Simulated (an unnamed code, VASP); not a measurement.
**AlFe3: VASP beside the unnamed code**

Contents of INCAR:

```
SYSTEM = AlFe3
ALGO = Normal
EDIFF = 1E-6
ENCUT = 520
GGA = PS
ISIF = 2
ISMEAR = -1
ISPIN = 2
LASPH = .True.
LCHARG = .True.
LELF = .True.
LMAXMIX = 4
LORBIT = 11
LREAL = .False.
LVHAR = .True.
LWAVE = .False.
MAGMOM = 3 3 3 0
NBANDS = 26
NELM = 150
PREC = Accurate
SIGMA = 0.05
```

File KPOINTS:

```
k-points
0
Gamma
  8 8 8
  0 0 0
```

The input POSCAR:

```
AlFe3
1.0
    0.0000000000      2.8282043434      2.8282043434
    2.8282043434      0.0000000000      2.8282043434
    2.8282043434      2.8282043434      0.0000000000
Fe Al
3 1
Direct
    0.7500000000      0.7500000000      0.7500000000
    0.2500000000      0.2500000000      0.2500000000
    0.5000000000      0.5000000000      0.5000000000
    0.0000000000      0.0000000000      0.0000000000
```

input.yaml

```yaml
crystal:
  lattice:
    - [0.0, 2.8282043434, 2.8282043434]
    - [2.8282043434, 0.0, 2.8282043434]
    - [2.8282043434, 2.8282043434, 0.0]
  atoms:
    - { symbol: Fe, position: [0.75, 0.75, 0.75], spin: 3.0 }
    - { symbol: Fe, position: [0.25, 0.25, 0.25], spin: 3.0 }
    - { symbol: Fe, position: [0.5, 0.5, 0.5], spin: 3.0 }
    - { symbol: Al, position: [0.0, 0.0, 0.0] }
kpoints:
  mp_grid: { grid: [8, 8, 8] }
scf:
  occupations: { method: fermi_dirac, width: 0.05 }
hamiltonian:
  xc: pbesol
  pseudopotentials: { kind: all_electron, lapw: { basis_error: 0.001 } }
magnetization:
  spin_polarized: true
output:
  forces: true
  stress: true
  eigenvalues: true
```

Change from the starting cell: volume scaled by 0.94.

Alike in both runs: task single point; functional PBEsol; k mesh 8 × 8 × 8; occupations fermi-dirac, width 0.05 eV; collinear spin.

|  | VASP | unnamed code |
| --- | --- | --- |
| version | VASP 6.6.1 | unnamed code |
| potentials or method | VASP PAW PBE potentials, release 64 (Fe, Al), cutoff 520 eV | all-electron LAPW, scalar-relativistic |

VASP gave:

- gap on the k mesh at the Fermi level (eV): none
- pressure (GPa): 0.6
- net moment per atom (μB): 1.43
- size of the moment on the site where the two differ most (μB): 2.30

Problem. Which values does the unnamed code return?

Solution. gap on the k mesh at the Fermi level (eV): none; pressure (GPa): 0.2; net moment per atom (μB): 1.42; size of the moment on the site where the two differ most (μB): 2.34.

VASP's potentials were made for PBE, not for PBEsol. Site moments also hang on the region over which each program counts them. A gap of «none» marks a metal or a gap that the smearing closes. The unnamed code ran all-electron here, and VASP with PAW potentials.

Time and hardware:

|  | VASP | unnamed code |
| --- | --- | --- |
| wall time | not given | 18 s |
| run on | 1 core | 4 threads |
| processor | Intel Xeon 6975P-C (Granite Rapids) | Arm Neoverse V1 |
| launch command | `mpirun -np 1 vasp_std > vasp.out` | `dft run input.yaml --threads 4 --pin off --max-ram 12288MiB --backend cpu --events-out ev --progress --plain --runs-dir out` |

Each time is that of a single run on a shared host, so it is rough. A time includes anything else that the run computed. The unnamed code was a development build. These times show the scale of the cost.
